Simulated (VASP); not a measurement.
# Ta4O (P1) in VASP: single point with PBEsol

Aim: the single point of Ta4O with PBEsol.

Everything below comes from runs of VASP 6.6.1. Logs are shortened: lines on timing, memory, paths and dates and some standing lists are left out, and cuts for length are marked.

## 1. The cell of the first run

The typed cell holds 5 atoms: a = 3.232 Å, b = 3.261 Å, c = 7.384 Å, α = 90.85°, β = 88.98°, γ = 90.54°.

## 2. Single point, PBEsol

File INCAR:

```
ALGO = Normal ; EDIFF = 1E-7
ENCUT = 520 ; GGA = PS
ISIF = 2 ; ISMEAR = 0
LASPH = T ; LCHARG = F
LREAL = F ; LWAVE = F
NBANDS = 33 ; NELM = 80
PREC = Accurate ; SIGMA = 0.1
```

File KPOINTS:

```
k-points
0
Gamma
  6 6 4
```

File POSCAR:

```
Ta4O
1.0
    3.2320470291     -0.0152481768      0.0288595295
   -0.0152481768      3.2607564900     -0.0239794059
    0.0656424534     -0.0545423666      7.3830922482
Ta O
4 1
Direct
    0.0557881040      0.0175980815      0.4959207976
    0.5099888585      0.4844793375      0.7830196518
    0.4958958890      0.5104955771      0.2247411169
    0.0271957279      0.0119959521     -0.0099535760
    0.4860972249      0.4512680640      0.5148622201
```

Potentials or basis: VASP PAW PBE potentials, release 64 (Ta_pv, O).

Run with:

```console
$ cat potpaw_PBE.64/Ta_pv/POTCAR potpaw_PBE.64/O/POTCAR > POTCAR
$ mpirun -np 1 vasp_std > vasp.out
```

OUTCAR:

```text
EDIFF = 1E-7
   ENCUT = 520
   GGA = PS
   ISIF = 2
   ISMEAR = 0
   LASPH = T
   LREAL = F
   NELM = 80
   PREC = Accurate

 ion  position               nearest neighbor table
   1  0.056  0.018  0.496-   5 1.98   5 2.33   5 2.33   5 2.60   3 2.93   3 2.93   2 2.99   2 3.12
                             2 3.15   3 3.16   3 3.19   2 3.25
   2  0.510  0.484  0.783-   5 1.98   4 2.66   4 2.76   4 2.78   4 2.84   1 2.99   1 3.12   1 3.15
                             1 3.25   3 3.26
   3  0.496  0.510  0.225-   5 2.15   4 2.81   4 2.86   4 2.91   4 2.92   1 2.93   1 2.93   1 3.16
                             1 3.19   2 3.26
   4  0.027  0.012  0.990-   2 2.66   2 2.76   2 2.78   3 2.81   2 2.84   3 2.86   3 2.91   3 2.92

   5  0.486  0.451  0.515-   1 1.98   2 1.98   3 2.15   1 2.33   1 2.33   1 2.60

  LATTYP: Found a triclinic cell.
 ALAT       =     3.2322118398
 B/A-ratio  =     1.4137652929
 C/A-ratio  =     2.2843754906
 COS(alpha) =     0.0020797679
 COS(beta)  =     0.0178528455
 COS(gamma) =     0.7005810707

  Lattice vectors:

 A1 = (   3.2320470291,  -0.0152481768,   0.0288595295)
 A2 = (   3.2167988523,   3.2455083132,   0.0048801236)
 A3 = (   0.0656424534,  -0.0545423666,   7.3830922482)

Analysis of symmetry for initial positions (statically):
=====================================================================
 Subroutine PRICEL returns:
 Original cell was already a primitive cell.

 Routine SETGRP: Setting up the symmetry group for a
 triclinic supercell.

 Subroutine GETGRP returns: Found  1 space group operations
 (whereof  1 operations were pure point group operations)
 out of a pool of  2 trial point group operations.

The static configuration has the point symmetry C_1 .

Analysis of symmetry for dynamics (positions and initial velocities):
=====================================================================
 Subroutine PRICEL returns:
 Original cell was already a primitive cell.

 Routine SETGRP: Setting up the symmetry group for a
 triclinic supercell.

 Subroutine GETGRP returns: Found  1 space group operations
 (whereof  1 operations were pure point group operations)
 out of a pool of  2 trial point group operations.

The dynamic configuration has the point symmetry C_1 .

 Subroutine INISYM returns: Found  1 space group operations
 (whereof  1 operations are pure point group operations),
 and found     1 'primitive' translations

[... 100 lines left out ...]
   EDIFF  = 0.1E-06   stopping-criterion for ELM
   LREAL  =      F    real-space projection
   EDIFFG = 0.1E-05   stopping-criterion for IOM
   NSW    =      0    number of steps for IOM
   IBRION =     -1    ionic relax: 0-MD 1-quasi-New 2-CG
   NFREE  =      0    steps in history (QN), initial steepest desc. (CG)
   ISIF   =      2    stress and relaxation
   ISYM   =      2    0-nonsym 1-usesym 2-fastsym
   POTIM  = 0.5000    time-step for ionic-motion
   TEBEG  =    0.0;   TEEND  =   0.0 temperature during run
   PSTRESS=    0.0 pullay stress
   NELECT =      50.0000    total number of electrons
   NUPDOWN=      -1.0000    fix difference up-down
   EMIN   =  10.00;   EMAX   =-10.00  energy-range for DOS
   EFERMI =   0.00;   METHOD = LEGACY
   ISMEAR =     0;   SIGMA  =   0.10  broadening in eV -4-tet -1-fermi 0-gaus
   EFERMI_NEDOS =   21; number of points for ismear=-14 and -15
   IALGO  =     38    algorithm
   IMIX   =      4    mixing-type and parameters
     AMIX     =   0.40;   BMIX     =  1.00
     AMIX_MAG =   1.60;   BMIX_MAG =  1.00
  volume/ion in A,a.u.               =      15.56       105.00
  Fermi-wavevector in a.u.,A,eV,Ry     =   1.412784  2.669775 27.156676  1.995959
  Thomas-Fermi vector in A             =   2.534497
   LORBIT       =      0    0 simple, 1 ext, 2 COOP (PROOUT), +10 PAW based schemes
   GGA     = PS    functional components
   LHFCALC =     F    Hartree Fock is set to
   AEXX    =    0.0000 exact exchange contribution
   IVDW    =     0    specifies the selected vdW correction
   LEPSILON=     F    determine dielectric tensor
   LRPA    =     F    only Hartree local field effects (RPA)
 non-spin polarized calculation
 Gauss-broadening in eV      SIGMA  =   0.10
  energy-cutoff  :      520.00
  volume of cell :       77.80
 maximum number of plane-waves:      2119
   NGX = 13   NGY = 13   NGZ = 27

 number of electron      50.0000003 magnetization

 Free energy of the ion-electron system (eV)
  ---------------------------------------------------
  ext. energy  EPLUGINS =         0.00000000
  ---------------------------------------------------
  free energy    TOTEN  =       -57.99693352 eV

  energy without entropy =      -57.98706844  energy(sigma->0) =      -57.99200098

 E-fermi :   6.3002     XC(G=0): -12.7689

 val. band max:        6.2889162217   @ k =   0.1667   0.3333  -0.0000
 cond. band min:       6.3070417147   @ k =  -0.0000  -0.0000   0.2500
 fundamental gap:      0.0181254930
 Fermi energy:         6.3002035566

 k-point     1 :       0.0000    0.0000    0.0000
  band No.  band energies     occupation
      1     -29.1177      2.00000
      2     -29.0029      2.00000
      3     -28.7425      2.00000
      4     -28.2798      2.00000
      5     -28.1378      2.00000
      6     -27.9238      2.00000
[... 853 lines left out ...]
     32       9.4892      0.00000
     33      10.2791      0.00000

 [... further k-points ...]

------------------------ aborting loop because EDIFF is reached ----------------------------------------

  FORCE on cell =-STRESS in cart. coord.  units (eV):
  Direction    XX          YY          ZZ          XY          YZ          ZX
  --------------------------------------------------------------------------------------
  -------------------------------------------------------------------------------------
  Total        0.4401731      0.2370176     -0.5412858      2.9015291      0.4435811      0.0769842
  in kB        9.0649862      4.8811730    -11.1473145     59.7544938      9.1351699      1.5854231
  external PRESSURE =       0.9329482 kB  Pullay stress =       0.0000000 kB

 VOLUME and BASIS-vectors are now :
 -----------------------------------------------------------------------------
  energy-cutoff  :      520.00
  volume of cell :       77.80
      direct lattice vectors                 reciprocal lattice vectors
     3.232047029 -0.015248177  0.028859530     0.309432641  0.001426836 -0.002740599
    -0.015248177  3.260756490 -0.023979406     0.001426836  0.306700542  0.002253055
     0.065642453 -0.054542367  7.383092248    -0.001204897  0.000990550  0.135462633

 POSITION                                       TOTAL-FORCE (eV/Angst)
 -----------------------------------------------------------------------------------
      0.21259      0.02948      3.66262        -2.186436     -1.739728      0.088863
      1.69232      1.52928      5.78421         1.091201      0.914737      0.941334
      1.60973      1.64478      1.66135         0.975767      0.164089     -0.545913
      0.15270     -0.01530      7.31010        -1.050673     -0.621488      1.340963
      1.59800      1.43598      3.80448         1.170142      1.282390     -1.825247
 -----------------------------------------------------------------------------------
    total drift:                                0.000487     -0.000273     -0.000424

  FREE ENERGIE OF THE ION-ELECTRON SYSTEM (eV)
  ---------------------------------------------------
  free  energy   TOTEN  =       -57.9969335237 eV

  energy  without entropy=      -57.9870684393  energy(sigma->0) =      -57.99200098
```

OSZICAR:

```text
N       E                     dE             d eps       ncg     rms          rms(c)
DAV:   1     0.487649457945E+03    0.48765E+03   -0.27593E+04  5016   0.159E+03
DAV:   2    -0.367498275999E+02   -0.52440E+03   -0.50905E+03  5621   0.467E+02
DAV:   3    -0.618209001365E+02   -0.25071E+02   -0.24439E+02  6410   0.944E+01
DAV:   4    -0.623034305092E+02   -0.48253E+00   -0.47866E+00  6128   0.128E+01
DAV:   5    -0.623151856160E+02   -0.11755E-01   -0.11740E-01  6583   0.155E+00    0.327E+01
DAV:   6    -0.595564235544E+02    0.27588E+01   -0.23691E+01  6756   0.382E+01    0.161E+01
DAV:   7    -0.591455370088E+02    0.41089E+00   -0.14025E+01  7054   0.192E+01    0.110E+01
DAV:   8    -0.580447700544E+02    0.11008E+01   -0.44408E+00  6696   0.150E+01    0.295E+00
DAV:   9    -0.580147282174E+02    0.30042E-01   -0.57380E-01  6559   0.603E+00    0.972E-01
DAV:  10    -0.579998897734E+02    0.14838E-01   -0.10872E-01  6323   0.261E+00    0.627E-01
DAV:  11    -0.579972646318E+02    0.26251E-02   -0.13561E-02  6303   0.104E+00    0.322E-01
DAV:  12    -0.579970473373E+02    0.21729E-03   -0.37241E-03  6654   0.443E-01    0.812E-02
DAV:  13    -0.579969352215E+02    0.11212E-03   -0.69523E-04  6431   0.209E-01    0.375E-02
DAV:  14    -0.579969372823E+02   -0.20608E-05   -0.62090E-05  6519   0.526E-02    0.213E-02
DAV:  15    -0.579969340708E+02    0.32116E-05   -0.31117E-05  6720   0.415E-02    0.475E-03
DAV:  16    -0.579969336654E+02    0.40534E-06   -0.18960E-06  6318   0.109E-02    0.142E-03
DAV:  17    -0.579969335061E+02    0.15928E-06   -0.90844E-08  3776   0.276E-03    0.435E-04
DAV:  18    -0.579969335237E+02   -0.17604E-07   -0.25433E-08  3167   0.106E-03
   1 F= -.57996934E+02 E0= -.57992001E+02  d E =-.986508E-02
```

It took 81 s on 1 thread of AMD EPYC 9R45 (Zen 5), shared host; peak memory 0.25 GiB.

Results:

| Property | Result |
| --- | --- |
| Free energy | -57.9969 eV |
| Pressure | 0.1 GPa |
| Largest force | 2.796 eV/Å |
| Band gap on the k mesh | zero (bands 25 and 26 overlap by 0.91 eV) |

Forces on the atoms (eV/Å):
```
Ta  -2.186 -1.740  0.089
Ta   1.091  0.915  0.941
Ta   0.976  0.164 -0.546
Ta  -1.051 -0.621  1.341
O    1.170  1.282 -1.825
```

Caveat: the PAW data sets were made with another functional, which shifts forces and pressure a little; spin-orbit coupling is left out, which moves the levels of the heavy elements.
